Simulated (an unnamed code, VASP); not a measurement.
Hf: VASP beside the unnamed code

```
CELL_PARAMETERS angstrom
3.20451 0.00000 0.00000
-1.60225 2.77518 0.00000
0.00000 0.00000 5.07382
ATOMIC_POSITIONS crystal
Hf 0.33333 0.66667 0.25000
Hf 0.66667 0.33333 0.75000
```

Alike in both runs: functional PBE; k mesh 11 × 11 × 6; occupations fermi-dirac, width 0.1 eV; no spin polarisation.

The unnamed code relaxed the structure, and its values are those at the end. VASP's run is a single point on that final structure, the one shown.

|  | VASP | unnamed code |
| --- | --- | --- |
| version | VASP 6.6.1 | unnamed code |
| potentials or method | VASP PAW PBE potentials, release 64 (Hf_pv) | plane waves (420 eV) with PAW, scalar-relativistic |
| plane-wave cutoff (eV) | 520 | 420 |
| valence electrons in the cell | 20 | 52 |

```csv
,VASP,unnamed code,unnamed code less VASP
pressure (GPa),-0.4,0.0,+0.44
```

With one functional, cell and mesh, what is left measures potentials, basis and numerics. VASP's potentials hold 20 valence electrons a cell and the unnamed code's 52, so a difference there can come from the potentials and not from the codes.

Neither program's run includes spin-orbit coupling.
